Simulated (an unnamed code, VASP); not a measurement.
**Sr in VASP and in the unnamed code**

```
Sr
1.0
    -2.52535    2.52535    2.52535
     2.52535   -2.52535    2.52535
     2.52535    2.52535   -2.52535
Sr
1
Direct
  0.00000 0.00000 0.00000
```

Alike in both runs: task single point; functional PBE; k mesh 12 × 12 × 12; occupations gaussian, width 0.1 eV; no spin polarisation.

|  | VASP | unnamed code |
| --- | --- | --- |
| version | VASP 6.6.1 | unnamed code |
| potentials or method | VASP PAW PBE potentials, release 64 (Sr_sv) | scalar-relativistic, plane waves, PAW |
| plane-wave cutoff (eV) | 520 | 420 |
| valence electrons in the cell | 10 | 10 |

```csv
,VASP,unnamed code,unnamed code less VASP
gap on the k mesh at the Fermi level (eV),none,none,-
pressure (GPa),-1.5,-1.5,0.00
```

A gap of «none» marks a metal or a gap that the smearing closes.

Run times:

|  | VASP | unnamed code |
| --- | --- | --- |
| wall time | not given | 1.8 s |
| run on | 1 core | 1 thread |
| processor | Intel Xeon Platinum 8488C (Sapphire Rapids) | not recorded |
| launch command | `mpirun -np 1 vasp_std > vasp.out` | `dft run input.yaml --threads 1 --pin off --max-ram 1331MiB --backend cpu --events-out ev --progress --plain --runs-dir out` |

Each time is that of a single run on a host shared with other jobs, which can slow it. A time includes anything else that the run computed. The unnamed code was a development build.
